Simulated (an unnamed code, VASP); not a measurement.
# One calculation of B, two programs

The input INCAR:

```
PREC     = Accurate       # precision mode
ENCUT    = 600            # plane-wave cutoff, eV
EDIFF    = 1E-7           # SCF threshold, eV
ISMEAR   = 0              # smearing method
SIGMA    = 0.1            # smearing width, eV
LREAL    = False          # projectors in reciprocal space
LASPH    = True           # aspherical terms in the spheres
NELM     = 100            # most SCF steps
ALGO     = Normal         # electronic algorithm
ISIF     = 3              # what is computed and relaxed
LWAVE    = False          # write WAVECAR
LCHARG   = False          # write CHGCAR
GGA      = PS             # functional
IBRION   = 2              # ionic algorithm
NSW      = 90             # ionic steps
EDIFFG   = -0.04          # ionic threshold
```

Contents of KPOINTS:

```
Automatic mesh
0
Gamma
  10 10 10
```

Contents of POSCAR:

```
B
1.0
   -1.2429643298      1.2429643298      1.2429643298
    1.2429643298     -1.2429643298      1.2429643298
    1.2429643298      1.2429643298     -1.2429643298
B
1
Direct
    0.0000000000      0.0000000000      0.0000000000
```

Input for the unnamed code:

```yaml
crystal:
  lattice:
    - [-1.2429643298, 1.2429643298, 1.2429643298]
    - [1.2429643298, -1.2429643298, 1.2429643298]
    - [1.2429643298, 1.2429643298, -1.2429643298]
  atoms:
    - { symbol: B, position: [0.0, 0.0, 0.0] }
basis:
  ecutwfc: 420
kpoints:
  mp_grid: { grid: [10, 10, 10] }
hamiltonian:
  xc: pbesol
scf:
  occupations: { method: gaussian, width: 0.1 }
  lower_state_search: "off"
output:
  forces: true
  stress: true
  eigenvalues: true
relax:
  adjacent_minimum: "off"
  f_tol: 0.04
  max_steps: 70
  cell: { stress_tol: 0.4 }
```

Alike in both runs: task relaxation of cell and atoms; functional PBEsol; k mesh 10 × 10 × 10; occupations gaussian, width 0.1 eV; no spin polarisation.

```csv
,VASP,unnamed code
version,VASP 6.6.1,unnamed code
potentials or method,"VASP PAW PBE potentials, release 64 (B), cutoff 600 eV","scalar-relativistic, plane waves, PAW"
valence electrons in the cell,3,3
```

The unnamed code gave:

```
gap on the k mesh at the Fermi level, each at its own relaxed structure (eV) : none
relaxed volume (Å³/atom)                                                     : 6.06
relaxed cell length with the largest relative difference (Å)                 : 1.989
```

Problem. Estimate VASP's values.

Solution. gap on the k mesh at the Fermi level, each at its own relaxed structure (eV): none; relaxed volume (Å³/atom): 6.07; relaxed cell length with the largest relative difference (Å): 1.991.

VASP's potentials were made for PBE, not for PBEsol. A gap of «none» marks a metal or a gap that the smearing closes.

Noted on VASP's run: the volume moved by over 15 %.
